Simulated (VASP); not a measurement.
# WS2 in VASP: notebook

Aim: see how the results for WS2 move with the level of theory and the settings. Levels: PBEsol, r2SCAN, PBE. Tasks: single point.

Program: VASP 6.6.1. These are calculated values, not measurements. Logs are shortened: lines on timing, memory, paths and dates and some standing lists are left out, and cuts for length are marked.

### Step 1. The cell of the first run

The cell holds a slab with vacuum, 3 atoms: a = 3.180 Å, b = 3.180 Å, c = 30.833 Å, α = 90.00°, β = 90.00°, γ = 120.00°.

### Step 2. Single point, PBEsol

INCAR reads:

```
ALGO = Normal
DIPOL = 0.5 0.5 0.292
EDIFF = 1E-6
ENCUT = 520
GGA = PS
IDIPOL = 3
ISIF = 2
ISMEAR = 0
LASPH = True
LCHARG = False
LDIPOL = True
LREAL = False
LWAVE = False
NBANDS = 20
NELM = 100
PREC = Accurate
SIGMA = 0.01
```

KPOINTS reads:

```
k-points
0
Gamma
  6 6 1
```

POSCAR reads:

```
WS2
1.0
    3.1803123180      0.0000000000      0.0000000000
   -1.5901561590      2.7542312593      0.0000000000
    0.0000000000      0.0000000000     30.8325707176
W S
1 2
Direct
    0.3333333333      0.6666666667      0.2918991116
    0.6666666667      0.3333333333      0.3424814092
    0.6666666667      0.3333333333      0.2413168140
```

Potentials or basis: VASP PAW PBE potentials, release 64 (W_sv, S).

Launch:

```sh
$ cat potpaw_PBE.64/W_sv/POTCAR potpaw_PBE.64/S/POTCAR > POTCAR
$ mpirun -np 1 vasp_std > vasp.out
```

OUTCAR:

```text
EDIFF = 1E-6
   ENCUT = 520
   GGA = PS
   ISIF = 2
   ISMEAR = 0
   LASPH = True
   LREAL = False
   NELM = 100
   PREC = Accurate

 ion  position               nearest neighbor table
   1  0.333  0.667  0.292-   2 2.41   3 2.41   2 2.41   3 2.41   2 2.41   3 2.41
   2  0.667  0.333  0.342-   1 2.41   1 2.41   1 2.41
   3  0.667  0.333  0.241-   1 2.41   1 2.41   1 2.41

  LATTYP: Found a hexagonal cell.
 ALAT       =     3.1803123180
 C/A-ratio  =     9.6948247954

  Lattice vectors:

 A1 = (   3.1803123180,   0.0000000000,   0.0000000000)
 A2 = (  -1.5901561590,   2.7542312593,   0.0000000000)
 A3 = (   0.0000000000,   0.0000000000,  30.8325707176)

Analysis of symmetry for initial positions (statically):
=====================================================================
 Subroutine PRICEL returns:
 Original cell was already a primitive cell.

 Routine SETGRP: Setting up the symmetry group for a
 hexagonal supercell.

 Subroutine GETGRP returns: Found 12 space group operations
 (whereof  6 operations were pure point group operations)
 out of a pool of 24 trial point group operations.

The static configuration has the point symmetry C_3v.
 The point group associated with its full space group is D_3h.

Analysis of symmetry for dynamics (positions and initial velocities):
=====================================================================
 Subroutine PRICEL returns:
 Original cell was already a primitive cell.

 Routine SETGRP: Setting up the symmetry group for a
 hexagonal supercell.

 Subroutine GETGRP returns: Found 12 space group operations
 (whereof  6 operations were pure point group operations)
 out of a pool of 24 trial point group operations.

The dynamic configuration has the point symmetry C_3v.
 The point group associated with its full space group is D_3h.

 Subroutine INISYM returns: Found 12 space group operations
 (whereof  6 operations are pure point group operations),
 and found     1 'primitive' translations

----------------------------------------------------------------------------------------

                                     Primitive cell

  volume of cell :     270.0722

  direct lattice vectors                    reciprocal lattice vectors
     3.180312318  0.000000000  0.000000000     0.314434527  0.181538859  0.000000000
    -1.590156159  2.754231259  0.000000000     0.000000000  0.363077718  0.000000000
     0.000000000  0.000000000 30.832570718     0.000000000  0.000000000  0.032433235

  length of vectors
     3.180312318  3.180312318 30.832570718     0.363077718  0.363077718  0.032433235

  position of ions in fractional coordinates (direct lattice)
     0.333333333  0.666666667  0.291899112
     0.666666667  0.333333333  0.342481409
     0.666666667  0.333333333  0.241316814

  ion indices of the primitive-cell ions
   primitive index   ion index
                 1           1
                 2           2
                 3           3

----------------------------------------------------------------------------------------

 KPOINTS: k-points

Automatic generation of k-mesh.
 Grid dimensions read from file:
 generate k-points for:    6    6    1

 Generating k-lattice:

  Cartesian coordinates                     Fractional coordinates (reciprocal lattice)
     0.052405755  0.030256476  0.000000000     0.166666667 -0.000000000  0.000000000
     0.000000000  0.060512953  0.000000000     0.000000000  0.166666667  0.000000000
     0.000000000  0.000000000  0.032433235     0.000000000  0.000000000  1.000000000

  Length of vectors
     0.060512953  0.060512953  0.032433235

  Shift w.r.t. Gamma in fractional coordinates (k-lattice)
     0.000000000  0.000000000  0.000000000

 Subroutine IBZKPT returns following result:
 ===========================================

 Found      7 irreducible k-points:

 Following reciprocal coordinates:
            Coordinates               Weight
  0.000000  0.000000  0.000000      1.000000
  0.166667  0.000000  0.000000      6.000000
  0.333333 -0.000000  0.000000      6.000000
  0.500000  0.000000  0.000000      3.000000
  0.166667  0.166667  0.000000      6.000000
  0.333333  0.166667  0.000000     12.000000
  0.333333  0.333333  0.000000      2.000000
   k-points           NKPTS =      7   k-points in BZ     NKDIM =      7   number of bands    NBANDS=     20
   number of dos      NEDOS =    301   number of ions     NIONS =      3
   total plane-waves  NPLWV = 138240
   dimension x,y,z NGX =    24 NGY =   24 NGZ =  240
   dimension x,y,z NGXF=    48 NGYF=   48 NGZF=  480
   ions per type =               1   2
   NGX,Y,Z   is equivalent  to a cutoff of  12.55, 12.55, 12.94 a.u.
   NGXF,Y,Z  is equivalent  to a cutoff of  25.09, 25.09, 25.88 a.u.
 SYSTEM =  unknown system
   PREC   = accura    normal or accurate (medium, high low for compatibility)
   ISTART =      0    job   : 0-new  1-cont  2-samecut
   ICHARG =      2    charge: 1-file 2-atom 10-const
   ISPIN  =      1    spin polarized calculation?
   LNONCOLLINEAR =      F non collinear calculations
   LSORBIT =      F    spin-orbit coupling
   LASPH  =      T    aspherical Exc in radial PAW
   ENCUT  =  520.0 eV  38.22 Ry    6.18 a.u.   5.91  5.91 57.33*2*pi/ulx,y,z
   NELM   =    100;   NELMIN=  2; NELMDL= -5     # of ELM steps
   EDIFF  = 0.1E-05   stopping-criterion for ELM
   LREAL  =      F    real-space projection
   EDIFFG = 0.1E-04   stopping-criterion for IOM
   NSW    =      0    number of steps for IOM
   IBRION =     -1    ionic relax: 0-MD 1-quasi-New 2-CG
   NFREE  =      0    steps in history (QN), initial steepest desc. (CG)
   ISIF   =      2    stress and relaxation
   ISYM   =      2    0-nonsym 1-usesym 2-fastsym
   POTIM  = 0.5000    time-step for ionic-motion
   TEBEG  =    0.0;   TEEND  =   0.0 temperature during run
   PSTRESS=    0.0 pullay stress
   NELECT =      26.0000    total number of electrons
   NUPDOWN=      -1.0000    fix difference up-down
   EMIN   =  10.00;   EMAX   =-10.00  energy-range for DOS
   EFERMI =   0.00;   METHOD = LEGACY
   ISMEAR =     0;   SIGMA  =   0.01  broadening in eV -4-tet -1-fermi 0-gaus
   EFERMI_NEDOS =   21; number of points for ismear=-14 and -15
   IALGO  =     38    algorithm
   IMIX   =      4    mixing-type and parameters
     AMIX     =   0.40;   BMIX     =  1.00
     AMIX_MAG =   1.60;   BMIX_MAG =  1.00
  volume/ion in A,a.u.               =      90.02       607.51
  Fermi-wavevector in a.u.,A,eV,Ry     =   0.750308  1.417876  7.659555  0.562961
  Thomas-Fermi vector in A             =   1.847028
   LORBIT       =      0    0 simple, 1 ext, 2 COOP (PROOUT), +10 PAW based schemes
   GGA     = PS    functional components
   LHFCALC =     F    Hartree Fock is set to
   AEXX    =    0.0000 exact exchange contribution
   IVDW    =     0    specifies the selected vdW correction
   LEPSILON=     F    determine dielectric tensor
   LRPA    =     F    only Hartree local field effects (RPA)
 non-spin polarized calculation
 Gauss-broadening in eV      SIGMA  =   0.01
  energy-cutoff  :      520.00
  volume of cell :      270.07
 maximum number of plane-waves:      7304
 NGX is ok and might be reduce to    24
   NGX = 11   NGY = 11   NGZ =115

 dipolmoment           0.000000      0.000000     -0.000001 electrons x Angstroem

 number of electron      26.0000000 magnetization

 dipolmoment           0.000000      0.000000      0.000000 electrons x Angstroem

 Free energy of the ion-electron system (eV)
  ---------------------------------------------------
  ext. energy  EPLUGINS =         0.00000000
  ---------------------------------------------------
  free energy    TOTEN  =       -25.23393277 eV

  energy without entropy =      -25.23393277  energy(sigma->0) =      -25.23393277

 E-fermi :  -3.1238     XC(G=0):  -2.5294

 val. band max:       -3.2837107704   @ k =   0.3333   0.3333   0.0000
 cond. band min:      -1.4867859067   @ k =   0.3333   0.3333   0.0000
 fundamental gap:      1.7969248637
 Fermi energy:        -3.1238044462

 k-point     1 :       0.0000    0.0000    0.0000
  band No.  band energies     occupation
      1     -77.2306      2.00000
      2     -41.4822      2.00000
      3     -41.3222      2.00000
      4     -41.3222      2.00000
      5     -18.0494      2.00000
      6     -16.3629      2.00000
      7      -9.6689      2.00000
      8      -6.1722      2.00000
      9      -6.1722      2.00000
     10      -5.3539      2.00000
     11      -4.9178      2.00000
     12      -4.9178      2.00000
     13      -3.2937      2.00000
     14      -0.3752      0.00000
     15      -0.3752      0.00000
     16      -0.1744      0.00000
     17      -0.1744      0.00000
     18       1.7444      0.00000
     19       2.1721      0.00000
     20       2.3429      0.00000

 k-point     2 :       0.1667    0.0000    0.0000
  band No.  band energies     occupation
      1     -77.2263      2.00000
      2     -41.4666      2.00000
      3     -41.4085      2.00000
      4     -41.3423      2.00000
      5     -17.6029      2.00000
      6     -16.2026      2.00000
      7      -9.1632      2.00000
      8      -7.1600      2.00000
      9      -6.4544      2.00000
     10      -5.7445      2.00000
     11      -5.5212      2.00000
     12      -4.6534      2.00000
     13      -3.6300      2.00000
     14      -0.8646      0.00000
     15      -0.5138      0.00000
     16      -0.4653      0.00000
     17       0.3455      0.00000
     18       2.6037      0.00000
     19       2.7106      0.00000
     20       3.0587      0.00000

 k-point     3 :       0.3333   -0.0000    0.0000
  band No.  band energies     occupation
      1     -77.2178      2.00000
      2     -41.5774      2.00000
      3     -41.4353      2.00000
      4     -41.3823      2.00000
      5     -16.5557      2.00000
      6     -15.8369      2.00000
      7      -9.1036      2.00000
      8      -7.8025      2.00000
      9      -7.7992      2.00000
     10      -6.3792      2.00000
     11      -5.1642      2.00000
     12      -4.9031      2.00000
     13      -4.4899      2.00000
     14      -0.6968      0.00000
     15      -0.6539      0.00000
     16       0.3828      0.00000
     17       1.2476      0.00000
     18       3.3894      0.00000
     19       4.0036      0.00000
     20       4.0999      0.00000

 k-point     4 :       0.5000    0.0000    0.0000
  band No.  band energies     occupation
      1     -77.2136      2.00000
      2     -41.6600      2.00000
      3     -41.4195      2.00000
      4     -41.4021      2.00000
      5     -15.8952      2.00000
      6     -15.6229      2.00000
      7      -9.8119      2.00000
      8      -8.4436      2.00000
      9      -7.7267      2.00000
     10      -6.7181      2.00000
     11      -5.3769      2.00000
     12      -4.5467      2.00000
     13      -4.2091      2.00000
     14      -0.4237      0.00000
     15       0.0376      0.00000
     16       0.7830      0.00000
     17       1.5128      0.00000
     18       1.8028      0.00000
     19       4.3670      0.00000
     20       4.6596      0.00000

 k-point     5 :       0.1667    0.1667    0.0000
  band No.  band energies     occupation
      1     -77.2200      2.00000
      2     -41.5198      2.00000
      3     -41.4431      2.00000
      4     -41.3886      2.00000
      5     -16.8460      2.00000
      6     -15.9313      2.00000
      7      -8.6453      2.00000
      8      -7.9146      2.00000
      9      -7.2667      2.00000
     10      -6.7373      2.00000
     11      -5.5761      2.00000
     12      -4.6083      2.00000
     13      -4.1453      2.00000
     14      -1.2217      0.00000
     15      -0.4533      0.00000
     16      -0.2857      0.00000
     17       1.3332      0.00000
     18       3.6237      0.00000
     19       3.7212      0.00000
     20       4.1554      0.00000

 k-point     6 :       0.3333    0.1667    0.0000
  band No.  band energies     occupation
      1     -77.2136      2.00000
      2     -41.6179      2.00000
      3     -41.4458      2.00000
      4     -41.4195      2.00000
      5     -15.9187      2.00000
      6     -15.6031      2.00000
      7      -9.2767      2.00000
      8      -8.5479      2.00000
      9      -7.5625      2.00000
     10      -6.7881      2.00000
     11      -6.0918      2.00000
     12      -5.2303      2.00000
     13      -3.8991      2.00000
     14      -0.7095      0.00000
     15       0.0056      0.00000
     16       0.4204      0.00000
     17       1.6160      0.00000
     18       3.0204      0.00000
     19       5.0028      0.00000
     20       5.2296      0.00000

 k-point     7 :       0.3333    0.3333    0.0000
  band No.  band energies     occupation
      1     -77.2114      2.00000
      2     -41.5755      2.00000
      3     -41.5410      2.00000
      4     -41.4117      2.00000
      5     -15.5729      2.00000
      6     -15.4554      2.00000
      7      -9.0932      2.00000
      8      -8.6752      2.00000
      9      -7.8082      2.00000
     10      -7.1863      2.00000
     11      -6.5239      2.00000
     12      -5.6237      2.00000
     13      -3.2837      2.00000
     14      -1.4868      0.00000
     15       0.0920      0.00000
     16       0.8182      0.00000
     17       2.3133      0.00000
     18       3.3993      0.00000
     19       3.8071      0.00000
     20       6.0745      0.00000

------------------------ aborting loop because EDIFF is reached ----------------------------------------

 vacuum level on the upper side and lower side of the slab       (xc-potential included)        -0.008        -0.008

  FORCE on cell =-STRESS in cart. coord.  units (eV):
  Direction    XX          YY          ZZ          XY          YZ          ZX
  --------------------------------------------------------------------------------------
  -------------------------------------------------------------------------------------
  Total       -1.1485458     -1.1485458     -0.2732455      0.0000000      0.0000000      0.0000000
  in kB       -6.8136367     -6.8136367     -1.6210025      0.0000000      0.0000000      0.0000000
  external PRESSURE =      -5.0827586 kB  Pullay stress =       0.0000000 kB

 VOLUME and BASIS-vectors are now :
 -----------------------------------------------------------------------------
  energy-cutoff  :      520.00
  volume of cell :      270.07
      direct lattice vectors                 reciprocal lattice vectors
     3.180312318  0.000000000  0.000000000     0.314434527  0.181538859  0.000000000
    -1.590156159  2.754231259  0.000000000     0.000000000  0.363077718  0.000000000
     0.000000000  0.000000000 30.832570718     0.000000000  0.000000000  0.032433235

 POSITION                                       TOTAL-FORCE (eV/Angst)
 -----------------------------------------------------------------------------------
     -0.00000      1.83615      9.00000        -0.000000      0.000000     -0.000000
      1.59016      0.91808     10.55958         0.000000     -0.000000     -0.079011
      1.59016      0.91808      7.44042         0.000000     -0.000000      0.079011
 -----------------------------------------------------------------------------------
    total drift:                                0.000000      0.000000     -0.000024

  FREE ENERGIE OF THE ION-ELECTRON SYSTEM (eV)
  ---------------------------------------------------
  free  energy   TOTEN  =       -25.2339327660 eV

  energy  without entropy=      -25.2339327660  energy(sigma->0) =      -25.23393277

 vacuum level on the upper side and lower side of the slab         2.453         2.453
```

Run time: 90 s. Hardware: 1 thread of Intel Xeon Platinum 8488C (Sapphire Rapids), shared host; peak memory 0.35 GiB.

Results:

```yaml
Free_energy: -25.2339 eV
Largest_force: 0.079 eV/Å
Band_gap_on_the_k_mesh: 1.80 eV
```

Forces in eV/Å, atoms in the order of the input:
```
W    0.000  0.000  0.000
S    0.000  0.000 -0.079
S    0.000  0.000  0.079
```

Caveat: the PAW data sets were made with another functional, which shifts forces and pressure a little; spin-orbit coupling is left out, which moves the levels of the heavy elements.

### Step 3. Single point, r2SCAN

POSCAR is that of step 2.

INCAR.step1 reads:

```
ALGO = Normal
DIPOL = 0.5 0.5 0.292
EDIFF = 1E-4
ENCUT = 520
GGA = PE
IDIPOL = 3
ISMEAR = 0
LASPH = T
LCHARG = F
LDIPOL = T
LREAL = F
LWAVE = T
NBANDS = 20
NELM = 60
PREC = Accurate
SIGMA = 0.01
```

INCAR.step2 reads:

```
ALGO = Normal
DIPOL = 0.5 0.5 0.292
EDIFF = 1E-6
ENCUT = 520
IDIPOL = 3
ISIF = 2
ISMEAR = 0
ISTART = 1
LASPH = T
LCHARG = F
LDIPOL = T
LMIXTAU = T
LREAL = F
LWAVE = F
METAGGA = R2SCAN
NBANDS = 20
NELM = 60
PREC = Accurate
SIGMA = 0.01
```

KPOINTS is that of step 2.

Potentials or basis: VASP PAW PBE potentials, release 64 (W_sv, S).

Launch:

```sh
$ cat potpaw_PBE.64/W_sv/POTCAR potpaw_PBE.64/S/POTCAR > POTCAR
$ cp INCAR.step1 INCAR
$ mpirun -np 1 vasp_std > vasp.out
$ cp INCAR.step2 INCAR
$ mpirun -np 1 vasp_std > vasp.out
```

Run time: 5.4 min. Hardware: 1 thread of Intel Xeon Platinum 8488C (Sapphire Rapids), shared host; peak memory 0.4 GiB.

Results (log left out):

| Item | Value |
| --- | --- |
| Free energy | -70.0372 eV |
| Largest force | 0.021 eV/Å |
| Band gap on the k mesh | 1.92 eV (least direct gap 1.93 eV) |

Forces in eV/Å, atoms in the order of the input:
```
W    0.000  0.000  0.000
S    0.000  0.000  0.021
S    0.000  0.000 -0.021
```

Levels at points of the mesh, in eV from the valence-band top:
| k point | band 10 | band 11 | band 12 | band 13 | band 14 | band 15 | band 16 | band 17 |
| --- | --- | --- | --- | --- | --- | --- | --- | --- |
| (0.00, 0.00, 0.00) | -2.23 | -1.77 | -1.77 | 0.00 | 3.08 | 3.08 | 3.24 | 3.24 |
| (0.50, 0.00, 0.00) | -3.63 | -2.27 | -1.42 | -0.98 | 3.01 | 3.48 | 4.42 | 5.01 |

Caveat: the PAW data sets were made with another functional, which shifts forces and pressure a little; spin-orbit coupling is left out, which moves the levels of the heavy elements.

(Part 1 of 2 ends here.)
